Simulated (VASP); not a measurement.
# PtIBr in VASP: single point with PBE

Aim: the single point of PtIBr with PBE.

Program: VASP 6.6.1. These are calculated values, not measurements. Logs are shortened: lines on timing, memory, paths and dates and some standing lists are left out, and cuts for length are marked.

### 1 The cell of the first run

The cell holds a sheet with vacuum, 3 atoms: a = 3.806 Å, b = 3.806 Å, c = 30.315 Å, α = 90.00°, β = 90.00°, γ = 120.00°.

### 2 Single point, PBE, collinear spin

INCAR

```
ALGO = Normal ; DIPOL = 0.5 0.5 0.296
EDIFF = 1E-6 ; ENCUT = 400
GGA = PE ; GGA_COMPAT = F
IDIPOL = 3 ; ISIF = 2
ISMEAR = 0 ; ISPIN = 2
LASPH = T ; LCHARG = F
LDIPOL = T ; LMAXMIX = 4
LORBIT = 11 ; LREAL = F
LWAVE = F ; MAGMOM = 1 0 0
NBANDS = 23 ; NELM = 200
NELMDL = -8 ; PREC = Accurate
SIGMA = 0.1
```

KPOINTS

```
k-points
0
Gamma
  6 6 1
```

POSCAR

```
PtIBr
1.0
    3.8057854293     -0.0000000034      0.0000000000
   -1.9028927117      3.2959068648      0.0000000000
    0.0000000000      0.0000000000     30.3147630400
Pt I Br
1 1 1
Direct
    0.0000000000      0.0000000000      0.2959227693
    0.6666666667      0.3333333333      0.3510854613
    0.6666666667      0.3333333333      0.2398863832
```

Potentials or basis: VASP PAW PBE potentials, release 64 (Pt, I, Br).

Run with:

```bash
cat potpaw_PBE.64/Pt/POTCAR potpaw_PBE.64/I/POTCAR potpaw_PBE.64/Br/POTCAR > POTCAR
mpirun -np 1 vasp_std > vasp.out
```

OUTCAR:

```text
EDIFF = 1E-6
   ENCUT = 400
   GGA = PE
   ISIF = 2
   ISMEAR = 0
   ISPIN = 2
   LASPH = T
   LORBIT = 11
   LREAL = F
   NELM = 200
   NELMDL = -8
   PREC = Accurate

 ion  position               nearest neighbor table
   1  0.000  0.000  0.296-   2 2.76   2 2.76   2 2.76   3 2.78   3 2.78   3 2.78
   2  0.667  0.333  0.351-   1 2.76   1 2.76   1 2.76
   3  0.667  0.333  0.240-   1 2.78   1 2.78   1 2.78

  LATTYP: Found a hexagonal cell.
 ALAT       =     3.8057854293
 C/A-ratio  =     7.9654419838

  Lattice vectors:

 A1 = (   3.8057854293,  -0.0000000034,   0.0000000000)
 A2 = (  -1.9028927117,   3.2959068648,   0.0000000000)
 A3 = (   0.0000000000,   0.0000000000,  30.3147630400)

Analysis of symmetry for initial positions (statically):
=====================================================================
 Subroutine PRICEL returns:
 Original cell was already a primitive cell.

 Routine SETGRP: Setting up the symmetry group for a
 hexagonal supercell.

 Subroutine GETGRP returns: Found  6 space group operations
 (whereof  6 operations were pure point group operations)
 out of a pool of 24 trial point group operations.

The static configuration has the point symmetry C_3v.

Analysis of symmetry for dynamics (positions and initial velocities):
=====================================================================
 Subroutine PRICEL returns:
 Original cell was already a primitive cell.

 Routine SETGRP: Setting up the symmetry group for a
 hexagonal supercell.

 Subroutine GETGRP returns: Found  6 space group operations
 (whereof  6 operations were pure point group operations)
 out of a pool of 24 trial point group operations.

The dynamic configuration has the point symmetry C_3v.

Analysis of structural, dynamic, and magnetic symmetry:
=====================================================================
 Subroutine PRICEL returns:
 Original cell was already a primitive cell.

 Routine SETGRP: Setting up the symmetry group for a
 hexagonal supercell.

 Subroutine GETGRP returns: Found  6 space group operations
 (whereof  6 operations were pure point group operations)
 out of a pool of 24 trial point group operations.

The overall configuration has the point symmetry C_3v.

 Subroutine INISYM returns: Found  6 space group operations
 (whereof  6 operations are pure point group operations),
 and found     1 'primitive' translations

----------------------------------------------------------------------------------------

                                     Primitive cell

  volume of cell :     380.2537

  direct lattice vectors                    reciprocal lattice vectors
     3.805785429 -0.000000003  0.000000000     0.262757851  0.151703316  0.000000000
    -1.902892712  3.295906865  0.000000000     0.000000000  0.303406632  0.000000000
     0.000000000  0.000000000 30.314763040     0.000000000  0.000000000  0.032987228

  length of vectors
     3.805785429  3.805785429 30.314763040     0.303406632  0.303406632  0.032987228

  position of ions in fractional coordinates (direct lattice)
     0.000000000  0.000000000  0.295922769
     0.666666667  0.333333333  0.351085461
     0.666666667  0.333333333  0.239886383

  ion indices of the primitive-cell ions
   primitive index   ion index
                 1           1
                 2           2
                 3           3

----------------------------------------------------------------------------------------

 KPOINTS: k-points

Automatic generation of k-mesh.
 Grid dimensions read from file:
 generate k-points for:    6    6    1

 Generating k-lattice:

  Cartesian coordinates                     Fractional coordinates (reciprocal lattice)
     0.043792975  0.025283886  0.000000000     0.166666667 -0.000000000  0.000000000
     0.000000000  0.050567772  0.000000000    -0.000000000  0.166666667  0.000000000
     0.000000000  0.000000000  0.032987228     0.000000000  0.000000000  1.000000000

  Length of vectors
     0.050567772  0.050567772  0.032987228

  Shift w.r.t. Gamma in fractional coordinates (k-lattice)
     0.000000000  0.000000000  0.000000000

 Subroutine IBZKPT returns following result:
 ===========================================

 Found      7 irreducible k-points:

 Following reciprocal coordinates:
            Coordinates               Weight
  0.000000  0.000000  0.000000      1.000000
  0.166667 -0.000000  0.000000      6.000000
  0.333333  0.000000  0.000000      6.000000
  0.500000  0.000000  0.000000      3.000000
  0.166667  0.166667  0.000000      6.000000
  0.333333  0.166667  0.000000     12.000000
  0.333333  0.333333  0.000000      2.000000
   k-points           NKPTS =      7   k-points in BZ     NKDIM =      7   number of bands    NBANDS=     23
   number of dos      NEDOS =    301   number of ions     NIONS =      3
   total plane-waves  NPLWV = 156800
   dimension x,y,z NGX =    28 NGY =   28 NGZ =  200
   dimension x,y,z NGXF=    56 NGYF=   56 NGZF=  400
   ions per type =               1   1   1
   NGX,Y,Z   is equivalent  to a cutoff of  12.23, 12.23, 10.97 a.u.
   NGXF,Y,Z  is equivalent  to a cutoff of  24.46, 24.46, 21.94 a.u.
 SYSTEM =  unknown system
   PREC   = accura    normal or accurate (medium, high low for compatibility)
   ISTART =      0    job   : 0-new  1-cont  2-samecut
   ICHARG =      2    charge: 1-file 2-atom 10-const
   ISPIN  =      2    spin polarized calculation?
   LNONCOLLINEAR =      F non collinear calculations
   LSORBIT =      F    spin-orbit coupling
   LASPH  =      T    aspherical Exc in radial PAW
   ENCUT  =  400.0 eV  29.40 Ry    5.42 a.u.   6.21  6.21 49.44*2*pi/ulx,y,z
   NELM   =    200;   NELMIN=  2; NELMDL= -8     # of ELM steps
   EDIFF  = 0.1E-05   stopping-criterion for ELM
   LREAL  =      F    real-space projection
   EDIFFG = 0.1E-04   stopping-criterion for IOM
   NSW    =      0    number of steps for IOM
   IBRION =     -1    ionic relax: 0-MD 1-quasi-New 2-CG
   NFREE  =      0    steps in history (QN), initial steepest desc. (CG)
   ISIF   =      2    stress and relaxation
   ISYM   =      2    0-nonsym 1-usesym 2-fastsym
   POTIM  = 0.5000    time-step for ionic-motion
   TEBEG  =    0.0;   TEEND  =   0.0 temperature during run
   PSTRESS=    0.0 pullay stress
   NELECT =      24.0000    total number of electrons
   NUPDOWN=      -1.0000    fix difference up-down
   EMIN   =  10.00;   EMAX   =-10.00  energy-range for DOS
   EFERMI =   0.00;   METHOD = LEGACY
   ISMEAR =     0;   SIGMA  =   0.10  broadening in eV -4-tet -1-fermi 0-gaus
   EFERMI_NEDOS =   21; number of points for ismear=-14 and -15
   IALGO  =     38    algorithm
   IMIX   =      4    mixing-type and parameters
     AMIX     =   0.40;   BMIX     =  1.00
     AMIX_MAG =   1.60;   BMIX_MAG =  1.00
  volume/ion in A,a.u.               =     126.75       855.36
  Fermi-wavevector in a.u.,A,eV,Ry     =   0.651810  1.231742  5.780514  0.424856
  Thomas-Fermi vector in A             =   1.721529
   LORBIT       =     11    0 simple, 1 ext, 2 COOP (PROOUT), +10 PAW based schemes
   GGA     = PE    functional components
   LHFCALC =     F    Hartree Fock is set to
   AEXX    =    0.0000 exact exchange contribution
   IVDW    =     0    specifies the selected vdW correction
   LEPSILON=     F    determine dielectric tensor
   LRPA    =     F    only Hartree local field effects (RPA)
 spin polarized calculation
 Gauss-broadening in eV      SIGMA  =   0.10
  energy-cutoff  :      400.00
  volume of cell :      380.25
 maximum number of plane-waves:      6931
 NGX is ok and might be reduce to    28
   NGX = 13   NGY = 13   NGZ = 99

 number of electron      24.0000001 magnetization       0.0000145

 number of electron      24.0000001 magnetization      -0.0000049

 dipolmoment           0.000000      0.000000     -0.074575 electrons x Angstroem

 Free energy of the ion-electron system (eV)
  ---------------------------------------------------
  ext. energy  EPLUGINS =         0.00000000
  ---------------------------------------------------
  free energy    TOTEN  =        -8.23151467 eV

  energy without entropy =       -8.21441000  energy(sigma->0) =       -8.22296233

 E-fermi :  -2.8588     XC(G=0):  -2.4097

 val. band max:       -3.1026340163   @ k =   0.3333   0.3333   0.0000
 cond. band min:      -2.8556410696   @ k =   0.1667  -0.0000   0.0000
 fundamental gap:      0.2469929467
 Fermi energy:        -2.8587730405

 spin component 1

 k-point     1 :       0.0000    0.0000    0.0000
  band No.  band energies     occupation
      1     -18.2928      1.00000
      2     -17.1177      1.00000
      3      -8.8052      1.00000
      4      -6.6620      1.00000
      5      -6.6620      1.00000
      6      -6.2466      1.00000
[... 155 lines left out ...]
      6      -7.1128      1.00000
[... 15 lines left out ...]
     22       6.0995      0.00000
     23       6.3304      0.00000
 Fermi energy:        -2.8587730405

 spin component 2

 k-point     1 :       0.0000    0.0000    0.0000
  band No.  band energies     occupation
      1     -18.2928      1.00000
      2     -17.1177      1.00000
      3      -8.8052      1.00000
      4      -6.6620      1.00000
      5      -6.6620      1.00000
      6      -6.2466      1.00000
[... 171 lines left out ...]
     22       6.0760      0.00000
     23       6.2819      0.00000

------------------------ aborting loop because EDIFF is reached ----------------------------------------

 vacuum level on the upper side and lower side of the slab       (xc-potential included)        -0.527         0.528

  FORCE on cell =-STRESS in cart. coord.  units (eV):
  Direction    XX          YY          ZZ          XY          YZ          ZX
  --------------------------------------------------------------------------------------
  -------------------------------------------------------------------------------------
  Total       -0.0596004     -0.0596004     -0.0584881     -0.0000000     -0.0000000      0.0000000
  in kB       -0.2511231     -0.2511231     -0.2464365     -0.0000000     -0.0000000      0.0000000
  external PRESSURE =      -0.2495609 kB  Pullay stress =       0.0000000 kB

 VOLUME and BASIS-vectors are now :
 -----------------------------------------------------------------------------
  energy-cutoff  :      400.00
  volume of cell :      380.25
      direct lattice vectors                 reciprocal lattice vectors
     3.805785429 -0.000000003  0.000000000     0.262757851  0.151703316  0.000000000
    -1.902892712  3.295906865  0.000000000     0.000000000  0.303406632  0.000000000
     0.000000000  0.000000000 30.314763040     0.000000000  0.000000000  0.032987228

 POSITION                                       TOTAL-FORCE (eV/Angst)
 -----------------------------------------------------------------------------------
      0.00000      0.00000      8.97083        -0.000000      0.000000      0.032440
      1.90289      1.09864     10.64307        -0.000000      0.000000     -0.025248
      1.90289      1.09864      7.27210         0.000000     -0.000000     -0.007193
 -----------------------------------------------------------------------------------
    total drift:                               -0.000000      0.000000     -0.000037

  FREE ENERGIE OF THE ION-ELECTRON SYSTEM (eV)
  ---------------------------------------------------
  free  energy   TOTEN  =        -8.2315146659 eV

  energy  without entropy=       -8.2144100012  energy(sigma->0) =       -8.22296233

 vacuum level on the upper side and lower side of the slab         1.610         2.686

 total charge

# of ion       s       p       d       tot
------------------------------------------
    1        0.480   0.361   8.168   9.009
    2        1.532   2.607   0.068   4.208
    3        1.627   3.114   0.030   4.771
--------------------------------------------------
tot          3.639   6.082   8.267  17.988

 magnetization (x)

# of ion       s       p       d       tot
------------------------------------------
    1        0.000  -0.000  -0.000  -0.000
    2       -0.000  -0.000  -0.000  -0.000
    3       -0.000  -0.000  -0.000  -0.000
--------------------------------------------------
tot         -0.000  -0.000  -0.000  -0.000
```

It took 7.9 min on 1 thread of Intel Xeon (Emerald Rapids), shared host; peak memory 0.56 GiB.

What came out:

```yaml
Free_energy: -8.2315 eV
Largest_force: 0.032 eV/Å
Band_gap_on_the_k_mesh: zero (filled and empty bands overlap)
Net_moment: 0.00 μB per cell
Valence_electrons_inside_the_program's_atomic_spheres: Pt 9.01; I 4.21; Br 4.77
```

Forces on the atoms (eV/Å):
```
Pt   0.000  0.000  0.032
I    0.000  0.000 -0.025
Br   0.000  0.000 -0.007
```

Levels at points of the mesh, in eV from the Fermi level:
Spin up:
```
           k point  band 8  band 9  band 10  band 11  band 12  band 13  band 14  band 15  band 16  band 17
(0.00, 0.00, 0.00)   -2.62   -2.29    -0.59    -0.59     0.08     0.08     2.03     4.02     4.75     4.87
(0.50, 0.00, 0.00)   -3.01   -2.32    -1.41    -1.37     0.06     0.26     2.02     4.81     5.55     6.55
```
Spin down:
```csv
k point,band 8,band 9,band 10,band 11,band 12,band 13,band 14,band 15,band 16,band 17
"(0.00, 0.00, 0.00)",-2.62,-2.29,-0.59,-0.59,0.08,0.08,2.03,4.00,4.68,4.86
"(0.50, 0.00, 0.00)",-3.01,-2.32,-1.41,-1.37,0.06,0.26,2.02,4.81,5.55,6.55
```

Caveat: spin-orbit coupling is left out, which moves the levels of the heavy elements.

The gap in the log of VASP goes by the Fermi energy; the results here count the filled bands.